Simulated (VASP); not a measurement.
Runs of VASP 6.6.1 on Al2Pt. It takes space group Fm-3m (No. 225, cubic). Conventional cell: a = 5.910 Å, b = 5.910 Å, c = 5.910 Å, α = 90.00°, β = 90.00°, γ = 90.00°. Pt (site symmetry m-3m) has 8 Al at 2.56 Å within 3.4 Å. Within 3.4 Å of Al (site symmetry -43m) lie 4 Pt at 2.56 Å and 6 Al at 2.96 Å. 

| level | potentials or basis | spin | k mesh | cutoff (eV) | grid for exact exchange (PRECFOCK) | share of exact exchange | screening parameter | gap on the mesh (eV) | pressure (GPa) |
| --- | --- | --- | --- | --- | --- | --- | --- | --- | --- |
| PBE-based screened hybrid with 25 % exact exchange | VASP PAW PBE potentials, release 64 (Pt, Al) | off | 4 × 4 × 4 | 520 | Normal | 0.25 | 0.3 1/Å | none | (b) |
| PBEsol-based global hybrid with 25 % exact exchange | VASP PAW PBE potentials, release 64 (Pt, Al) | off | 4 × 4 × 4 | 520 | Normal | 0.25 | - | none | (a) |
| PBEsol | VASP PAW PBE potentials, release 64 (Pt_sv_GW, Al) | non-collinear, zero start, SOC | 8 × 8 × 8 | 570 | - | - | - | - | -1.4 |
| B3LYP | VASP PAW PBE potentials, release 64 (Pt, Al) | off | 4 × 4 × 4 | 520 | Normal | 0.2 | - | none | 4.2 |
| PBE0 | VASP PAW PBE potentials, release 64 (Pt, Al) | off | 4 × 4 × 4 | 520 | Normal | 0.25 | - | none | -0.1 |

Alike in all rows: task single point; cell as given; smearing fermi-dirac 0.05 eV.

Fill in the values left out.

(a) -2.3; (b) 0.2.

Caveats: some runs use coarse meshes; the PAW data sets were made with another functional, which shifts forces and pressure a little; spin-orbit coupling is left out, which moves the levels of the heavy elements (at least some runs).

A k mesh can miss the band edges, and rows without SOC leave out spin-orbit coupling on Pt.

A gap of «none» marks levels without a gap at the run's occupations.

The runs don't all hold the same shells in valence.

Run times: 5 timed runs behind this (inputs of 3 atoms) needed 73 s to 4 min of wall time each (median 3.7 min), on one MPI rank of AMD EPYC 9R45 (Zen 5) or Intel Xeon 6975P-C (Granite Rapids). Of these: PBEsol single point with spin-orbit coupling, 73 s; PBE0 single point, 3.6 min; B3LYP single point, 4 min. Launch command of the longest: `mpirun -np 1 vasp_std > vasp.out`. This isn't a like-for-like benchmark. The hosts were shared with other jobs.
